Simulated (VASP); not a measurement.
Input of a VASP 6.6.1 run:

File INCAR:

```
  GGA = PE
  ISMEAR = 0
  SIGMA = 0.03
  LWAVE = F
  LCHARG = F
  ISIF = 0
  PREC = Accurate
  LASPH = T
  LREAL = F
  ALGO = Normal
  EDIFF = 1E-8
  NELM = 120
  GGA_COMPAT = F
  ENCUT = 590
  EFERMI = MIDGAP
  NBANDS = 26
```

The input KPOINTS:

```
k-points
0
Gamma
  1 1 1
```

Contents of POSCAR:

```
H2S
1.0
   11.0000000000      0.0000000000      0.0000000000
    0.0000000000     11.0000000000      0.0000000000
    0.0000000000      0.0000000000     10.0000000000
S H
1 2
Direct
    0.5506772700      0.4636454500      0.5359100000
    0.5145318200      0.5798545500      0.5277600000
    0.4516863600      0.4239636400      0.4788900000
```

Potentials or basis: VASP PAW PBE potentials, release 64 (S, H).

The run is started by

```bash
$ cat potpaw_PBE.64/S/POTCAR potpaw_PBE.64/H/POTCAR > POTCAR
$ mpirun -np 1 vasp_gam > vasp.out
```

What does it give for the gap between the frontier levels?

5.36 eV.

What does it give for the largest force?

1.277 eV/Å.

Forces on the atoms (eV/Å):
```
S    1.122  0.221  0.569
H   -0.083  0.155 -0.027
H   -1.039 -0.376 -0.542
```

Caveat: the cell differs from its parent crystal (last atom moved by 0.08 Å along z).

Time and hardware: the PBE single point behind this (3 atoms in its input) took 2.9 min (wall time) on one MPI rank of Intel Xeon Platinum 8259CL (Skylake/Cascade Lake). The host was shared with other jobs.
